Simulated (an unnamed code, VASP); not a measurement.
# Two plane-wave programs on HfO2

```
CELL_PARAMETERS angstrom
4.88037 0.00000 0.00000
0.00000 4.88037 0.00000
0.00000 0.00000 3.17293
ATOMIC_POSITIONS crystal
Hf 0.00000 0.00000 0.00000
Hf 0.50000 0.50000 0.50000
O 0.19482 0.80518 0.50000
O 0.30518 0.30518 0.00000
O 0.69482 0.69482 0.00000
O 0.80518 0.19482 0.50000
```

Change from the starting cell: strain along c alone, the other axes held, atoms relaxed: -2.0 %.

Alike in both runs: task relaxation of the atoms; functional PBE; k mesh 6 × 6 × 8; occupations gaussian, width 0.02 eV; no spin polarisation.

|  | VASP | unnamed code |
| --- | --- | --- |
| version | VASP 6.6.1 | unnamed code |
| potentials or method | VASP PAW PBE potentials, release 64 (Hf_pv, O) | scalar-relativistic, plane waves, PAW |
| plane-wave cutoff (eV) | 520 | 420 |
| valence electrons in the cell | 44 | 76 |

|  | VASP | unnamed code | unnamed code less VASP |
| --- | --- | --- | --- |
| gap on the k mesh at the Fermi level, each at its own relaxed structure (eV) | 3.87 | 3.90 | +0.036 |

VASP's potentials hold 44 valence electrons a cell and the unnamed code's 76, so a difference there can come from the potentials and not from the codes. The unnamed code's warnings: stress scf threshold loose.

Neither program's run includes spin-orbit coupling.

Time and hardware:

- unnamed code: 25 s of wall time on 1 thread of an AMD EPYC 7R43 (Zen 3), started by `dft run input.yaml --threads 1 --pin off --max-ram 2560MiB --backend cpu --events-out ev --progress --plain --runs-dir out`.

Each run was timed once on a shared host, so it is rough. The unnamed code's time covers its whole relaxation, of 3 steps. The unnamed code was a development build. These times show the scale of the cost.
